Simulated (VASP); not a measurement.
# SiMo3 (Pmm2) in VASP: single point with PBEsol

Aim: the single point of SiMo3 with PBEsol.

All numbers are computed with VASP 6.6.1; they aren't measurements. Logs are shortened: lines on timing, memory, paths and dates and some standing lists are left out, and cuts for length are marked.

## 1. The cell of the first run

Symmetry: Pmm2, No. 25, orthorhombic system. Conventional cell: a = 4.862 Å, b = 4.862 Å, c = 4.862 Å, α = 90.00°, β = 90.00°, γ = 90.00°. Si (site symmetry mm2) has 12 Mo at 2.53 to 2.91 Å within 3.3 Å. Si (site symmetry mm2) has 12 Mo at 2.72 Å within 3.6 Å. Mo (site symmetry m) has 10 Mo at 2.43 to 2.98 Å and 4 Si at 2.53 to 2.91 Å within 3.2 Å. Within 3.2 Å of Mo (site symmetry m) lie 10 Mo at 2.43 to 2.98 Å and 4 Si at 2.72 to 2.73 Å. Within 3.2 Å of Mo (site symmetry mm2) lie 10 Mo at 2.43 to 2.98 Å and 4 Si at 2.72 to 2.82 Å. Within 3.2 Å of Mo (site symmetry mm2) lie 10 Mo at 2.43 to 2.98 Å and 4 Si at 2.63 to 2.72 Å.

## 2. Single point, PBEsol (atom 1 (Si) moved +0.210 Å along Cartesian [0 0 1])

INCAR

```
PREC = Accurate ; ENCUT = 520
EDIFF = 1E-7 ; ISMEAR = 0
SIGMA = 0.15 ; LREAL = F
LASPH = T ; NELM = 100
ALGO = Fast ; ISIF = 2
LWAVE = F ; LCHARG = F
GGA = PS ; NBANDS = 56
```

KPOINTS

```
Automatic mesh
0
Gamma
  8 8 8
```

POSCAR

```
SiMo3
1.0
    4.8615851671      0.0000000000      0.0000000000
    0.0000000000      4.8615851671      0.0000000000
    0.0000000000      0.0000000000      4.8615851671
Si Mo
2 6
Direct
    0.0000000000      0.0000000000      0.0431957875
    0.5000000000      0.5000000000      0.5000000000
    0.2500000000      0.0000000000      0.5000000000
    0.5000000000      0.7500000000      0.0000000000
    0.7500000000      0.0000000000      0.5000000000
    0.5000000000      0.2500000000      0.0000000000
    0.0000000000      0.5000000000      0.7500000000
    0.0000000000      0.5000000000      0.2500000000
```

Potentials or basis: VASP PAW PBE potentials, release 64 (Si, Mo_sv).

Launch:

```bash
$ cat potpaw_PBE.64/Si/POTCAR potpaw_PBE.64/Mo_sv/POTCAR > POTCAR
$ mpirun -np 1 vasp_std > vasp.out
```

OUTCAR:

```text
PREC = Accurate
   ENCUT = 520
   EDIFF = 1E-7
   ISMEAR = 0
   LREAL = F
   LASPH = T
   NELM = 100
   ISIF = 2
   GGA = PS

 ion  position               nearest neighbor table
   1  0.000  0.000  0.043-   3 2.53   5 2.53   8 2.63   8 2.63   4 2.73   6 2.73   4 2.73   6 2.73
                             7 2.82   7 2.82   3 2.91   5 2.91
   2  0.500  0.500  0.500-   3 2.72   4 2.72   5 2.72   6 2.72   7 2.72   8 2.72   4 2.72   6 2.72
                             3 2.72   5 2.72   7 2.72   8 2.72
   3  0.250  0.000  0.500-   5 2.43   5 2.43   1 2.53   2 2.72   2 2.72   1 2.91   7 2.98   7 2.98
                             8 2.98   8 2.98   4 2.98   6 2.98   4 2.98   6 2.98
   4  0.500  0.750  0.000-   6 2.43   6 2.43   2 2.72   2 2.72   1 2.73   1 2.73   8 2.98   7 2.98
                             7 2.98   8 2.98   3 2.98   5 2.98   3 2.98   5 2.98
   5  0.750  0.000  0.500-   3 2.43   3 2.43   1 2.53   2 2.72   2 2.72   1 2.91   7 2.98   7 2.98
                             8 2.98   8 2.98   4 2.98   6 2.98   4 2.98   6 2.98
   6  0.500  0.250  0.000-   4 2.43   4 2.43   2 2.72   2 2.72   1 2.73   1 2.73   8 2.98   7 2.98
                             7 2.98   8 2.98   5 2.98   3 2.98   3 2.98   5 2.98
   7  0.000  0.500  0.750-   8 2.43   8 2.43   2 2.72   2 2.72   1 2.82   1 2.82   3 2.98   4 2.98
                             5 2.98   3 2.98   5 2.98   6 2.98   4 2.98   6 2.98
   8  0.000  0.500  0.250-   7 2.43   7 2.43   1 2.63   1 2.63   2 2.72   2 2.72   3 2.98   4 2.98
                             5 2.98   3 2.98   5 2.98   6 2.98   4 2.98   6 2.98

  LATTYP: Found a simple cubic cell.
 ALAT       =     4.8615851671

  Lattice vectors:

 A1 = (   4.8615851671,   0.0000000000,   0.0000000000)
 A2 = (   0.0000000000,   4.8615851671,   0.0000000000)
 A3 = (   0.0000000000,   0.0000000000,   4.8615851671)

Analysis of symmetry for initial positions (statically):
=====================================================================
 Subroutine PRICEL returns:
 Original cell was already a primitive cell.

 Routine SETGRP: Setting up the symmetry group for a
 simple cubic supercell.

 Subroutine GETGRP returns: Found  4 space group operations
 (whereof  4 operations were pure point group operations)
 out of a pool of 48 trial point group operations.

The static configuration has the point symmetry C_2v.

Analysis of symmetry for dynamics (positions and initial velocities):
=====================================================================
 Subroutine PRICEL returns:
 Original cell was already a primitive cell.

 Routine SETGRP: Setting up the symmetry group for a
 simple cubic supercell.

 Subroutine GETGRP returns: Found  4 space group operations
 (whereof  4 operations were pure point group operations)
 out of a pool of 48 trial point group operations.

The dynamic configuration has the point symmetry C_2v.

 Subroutine INISYM returns: Found  4 space group operations
 (whereof  4 operations are pure point group operations),
 and found     1 'primitive' translations

----------------------------------------------------------------------------------------

                                     Primitive cell

  volume of cell :     114.9036

  direct lattice vectors                    reciprocal lattice vectors
     4.861585167  0.000000000  0.000000000     0.205694226  0.000000000  0.000000000
     0.000000000  4.861585167  0.000000000     0.000000000  0.205694226  0.000000000
     0.000000000  0.000000000  4.861585167     0.000000000  0.000000000  0.205694226

  length of vectors
     4.861585167  4.861585167  4.861585167     0.205694226  0.205694226  0.205694226

  position of ions in fractional coordinates (direct lattice)
     0.000000000  0.000000000  0.043195787
     0.500000000  0.500000000  0.500000000
     0.250000000  0.000000000  0.500000000
     0.500000000  0.750000000  0.000000000
     0.750000000  0.000000000  0.500000000
     0.500000000  0.250000000  0.000000000
     0.000000000  0.500000000  0.750000000
     0.000000000  0.500000000  0.250000000

  ion indices of the primitive-cell ions
   primitive index   ion index
                 1           1
                 2           2
                 3           3
                 4           4
                 5           5
                 6           6
                 7           7
                 8           8

----------------------------------------------------------------------------------------

 KPOINTS: Automatic mesh

Automatic generation of k-mesh.
 Grid dimensions read from file:
 generate k-points for:    8    8    8

 Generating k-lattice:

  Cartesian coordinates                     Fractional coordinates (reciprocal lattice)
     0.025711778  0.000000000  0.000000000     0.125000000  0.000000000  0.000000000
     0.000000000  0.025711778  0.000000000     0.000000000  0.125000000  0.000000000
     0.000000000  0.000000000  0.025711778     0.000000000  0.000000000  0.125000000

  Length of vectors
     0.025711778  0.025711778  0.025711778

  Shift w.r.t. Gamma in fractional coordinates (k-lattice)
     0.000000000  0.000000000  0.000000000

 Subroutine IBZKPT returns following result:
 ===========================================

 Found    125 irreducible k-points:

 Following reciprocal coordinates:
            Coordinates               Weight
  0.000000  0.000000  0.000000      1.000000
  0.125000  0.000000  0.000000      2.000000
  0.000000  0.125000  0.000000      2.000000
  0.000000  0.000000  0.125000      2.000000
  0.250000  0.000000  0.000000      2.000000
  0.000000  0.250000  0.000000      2.000000
[... 16 lines left out ...]
  0.375000  0.125000  0.000000      4.000000
  0.000000  0.375000  0.125000      4.000000
 [... further k-points ...]
   k-points           NKPTS =    125   k-points in BZ     NKDIM =    125   number of bands    NBANDS=     56
   number of dos      NEDOS =    301   number of ions     NIONS =      8
   total plane-waves  NPLWV =  46656
   dimension x,y,z NGX =    36 NGY =   36 NGZ =   36
   dimension x,y,z NGXF=    72 NGYF=   72 NGZF=   72
   ions per type =               2   6
   NGX,Y,Z   is equivalent  to a cutoff of  12.31, 12.31, 12.31 a.u.
   NGXF,Y,Z  is equivalent  to a cutoff of  24.62, 24.62, 24.62 a.u.
 SYSTEM =  unknown system
   PREC   = accura    normal or accurate (medium, high low for compatibility)
   ISTART =      0    job   : 0-new  1-cont  2-samecut
   ICHARG =      2    charge: 1-file 2-atom 10-const
   ISPIN  =      1    spin polarized calculation?
   LNONCOLLINEAR =      F non collinear calculations
   LSORBIT =      F    spin-orbit coupling
   LASPH  =      T    aspherical Exc in radial PAW
   ENCUT  =  520.0 eV  38.22 Ry    6.18 a.u.   9.04  9.04  9.04*2*pi/ulx,y,z
   NELM   =    100;   NELMIN=  2; NELMDL= -5     # of ELM steps
   EDIFF  = 0.1E-06   stopping-criterion for ELM
   LREAL  =      F    real-space projection
   EDIFFG = 0.1E-05   stopping-criterion for IOM
   NSW    =      0    number of steps for IOM
   IBRION =     -1    ionic relax: 0-MD 1-quasi-New 2-CG
   NFREE  =      0    steps in history (QN), initial steepest desc. (CG)
   ISIF   =      2    stress and relaxation
   ISYM   =      2    0-nonsym 1-usesym 2-fastsym
   POTIM  = 0.5000    time-step for ionic-motion
   TEBEG  =    0.0;   TEEND  =   0.0 temperature during run
   PSTRESS=    0.0 pullay stress
   NELECT =      92.0000    total number of electrons
   NUPDOWN=      -1.0000    fix difference up-down
   EMIN   =  10.00;   EMAX   =-10.00  energy-range for DOS
   EFERMI =   0.00;   METHOD = LEGACY
   ISMEAR =     0;   SIGMA  =   0.15  broadening in eV -4-tet -1-fermi 0-gaus
   EFERMI_NEDOS =   21; number of points for ismear=-14 and -15
   IALGO  =     68    algorithm
   IMIX   =      4    mixing-type and parameters
     AMIX     =   0.40;   BMIX     =  1.00
     AMIX_MAG =   1.60;   BMIX_MAG =  1.00
  volume/ion in A,a.u.               =      14.36        96.93
  Fermi-wavevector in a.u.,A,eV,Ry     =   1.520173  2.872710 31.442036  2.310924
  Thomas-Fermi vector in A             =   2.629059
   LORBIT       =      0    0 simple, 1 ext, 2 COOP (PROOUT), +10 PAW based schemes
   GGA     = PS    functional components
   LHFCALC =     F    Hartree Fock is set to
   AEXX    =    0.0000 exact exchange contribution
   IVDW    =     0    specifies the selected vdW correction
   LEPSILON=     F    determine dielectric tensor
   LRPA    =     F    only Hartree local field effects (RPA)
 non-spin polarized calculation
 RMM-DIIS sequential band-by-band and
 Gauss-broadening in eV      SIGMA  =   0.15
  energy-cutoff  :      520.00
  volume of cell :      114.90
 maximum number of plane-waves:      3136
   NGX = 19   NGY = 19   NGZ = 19

 number of electron      91.9999996 magnetization

 Free energy of the ion-electron system (eV)
  ---------------------------------------------------
  ext. energy  EPLUGINS =         0.00000000
  ---------------------------------------------------
  free energy    TOTEN  =       -84.89523289 eV

  energy without entropy =      -84.84728673  energy(sigma->0) =      -84.87125981

 E-fermi :  12.9131     XC(G=0): -13.3193

 val. band max:       12.9100224466   @ k =   0.3750   0.0000   0.3750
 cond. band min:      12.9213358393   @ k =   0.3750   0.3750   0.0000
 fundamental gap:      0.0113133927
 Fermi energy:        12.9131005856

 k-point     1 :       0.0000    0.0000    0.0000
  band No.  band energies     occupation
      1     -48.2753      2.00000
      2     -48.1530      2.00000
      3     -48.1457      2.00000
      4     -47.8047      2.00000
      5     -47.7954      2.00000
      6     -47.7915      2.00000
[... 48 lines left out ...]
     55      15.6967      0.00000
     56      15.7249      0.00000

 k-point     2 :       0.1250    0.0000    0.0000
  band No.  band energies     occupation
      1     -48.2679      2.00000
      2     -48.1559      2.00000
      3     -48.1361      2.00000
      4     -47.8067      2.00000
      5     -47.8047      2.00000
      6     -47.7954      2.00000
[... 48 lines left out ...]
     55      15.7341      0.00000
     56      15.7416      0.00000
[... 1237 lines left out ...]
     55      15.5494      0.00000
     56      15.5813      0.00000

 k-point    24 :       0.0000    0.3750    0.1250
  band No.  band energies     occupation
      1     -48.2137      2.00000
      2     -48.1688      2.00000
      3     -48.0637      2.00000
      4     -47.9258      2.00000
      5     -47.8106      2.00000
      6     -47.7914      2.00000
[... 48 lines left out ...]
     55      15.5653      0.00000
     56      15.6072      0.00000

 [... further k-points ...]
[... 5 lines left out ...]
  --------------------------------------------------------------------------------------
  -------------------------------------------------------------------------------------
  Total        0.8483884      0.7911932      1.9195166      0.0000000      0.0000000      0.0000000
  in kB       11.8296423     11.0321322     26.7650938      0.0000000      0.0000000      0.0000000
  external PRESSURE =      16.5422894 kB  Pullay stress =       0.0000000 kB

 VOLUME and BASIS-vectors are now :
 -----------------------------------------------------------------------------
  energy-cutoff  :      520.00
  volume of cell :      114.90
      direct lattice vectors                 reciprocal lattice vectors
     4.861585167  0.000000000  0.000000000     0.205694226  0.000000000  0.000000000
     0.000000000  4.861585167  0.000000000     0.000000000  0.205694226  0.000000000
     0.000000000  0.000000000  4.861585167     0.000000000  0.000000000  0.205694226

 POSITION                                       TOTAL-FORCE (eV/Angst)
 -----------------------------------------------------------------------------------
      0.00000      0.00000      0.21000        -0.000000     -0.000000     -2.246128
      2.43079      2.43079      2.43079        -0.000000     -0.000000      0.133305
      1.21540      0.00000      2.43079         0.190796      0.000000      0.895511
      2.43079      3.64619      0.00000        -0.000000      0.002427      0.015259
      3.64619      0.00000      2.43079        -0.190796     -0.000000      0.895511
      2.43079      1.21540      0.00000        -0.000000     -0.002427      0.015259
      0.00000      2.43079      3.64619        -0.000000     -0.000000      0.141005
      0.00000      2.43079      1.21540        -0.000000     -0.000000      0.150278
 -----------------------------------------------------------------------------------
    total drift:                                0.000000      0.000000      0.000025

  FREE ENERGIE OF THE ION-ELECTRON SYSTEM (eV)
  ---------------------------------------------------
  free  energy   TOTEN  =       -84.8952328892 eV

  energy  without entropy=      -84.8472867337  energy(sigma->0) =      -84.87125981
```

Wall time 12 min (1 thread of Intel Xeon Platinum 8488C (Sapphire Rapids), shared host); peak memory 0.61 GiB.

Results:

* Free energy: -84.8952 eV
* Pressure: 1.7 GPa
* Largest force: 2.246 eV/Å
* Band gap on the k mesh: zero (bands 46 and 47 overlap by 2.41 eV)

Forces in eV/Å, atoms in the order of the input:
```
Si   0.000  0.000 -2.246
Si   0.000  0.000  0.133
Mo   0.191  0.000  0.896
Mo   0.000  0.002  0.015
Mo  -0.191  0.000  0.896
Mo   0.000 -0.002  0.015
Mo   0.000  0.000  0.141
Mo   0.000  0.000  0.150
```

Levels at points of the mesh, in eV from the Fermi level:
| k point | band 43 | band 44 | band 45 | band 46 | band 47 | band 48 | band 49 | band 50 |
| --- | --- | --- | --- | --- | --- | --- | --- | --- |
| (0.00, 0.00, 0.00) | -1.63 | -1.60 | 1.23 | 1.25 | 1.28 | 2.09 | 2.43 | 2.44 |
| (0.50, 0.00, 0.00) | -1.75 | -1.75 | 0.23 | 0.27 | 0.92 | 0.95 | 1.53 | 1.54 |
| (0.00, 0.50, 0.00) | -1.74 | -1.74 | 0.26 | 0.26 | 0.91 | 0.95 | 1.53 | 1.54 |
| (0.00, 0.00, 0.50) | -1.75 | -1.70 | 0.24 | 0.29 | 0.89 | 0.92 | 1.53 | 1.55 |
| (0.50, 0.50, 0.00) | -1.19 | -0.87 | -0.86 | -0.73 | -0.73 | -0.50 | -0.10 | 0.25 |
| (0.00, 0.50, 0.50) | -1.17 | -0.94 | -0.89 | -0.74 | -0.69 | -0.47 | -0.10 | 0.27 |
| (0.50, 0.00, 0.50) | -1.14 | -1.00 | -0.87 | -0.73 | -0.71 | -0.46 | -0.11 | 0.22 |
| (0.50, 0.50, 0.50) | -1.24 | -1.22 | -1.21 | -1.17 | -1.16 | -1.10 | 1.27 | 1.27 |

Caveat: the cell differs from its parent crystal (atom 1 (Si) moved +0.210 Å along Cartesian [0 0 1]); the PAW data sets were made with another functional, which shifts forces and pressure a little.
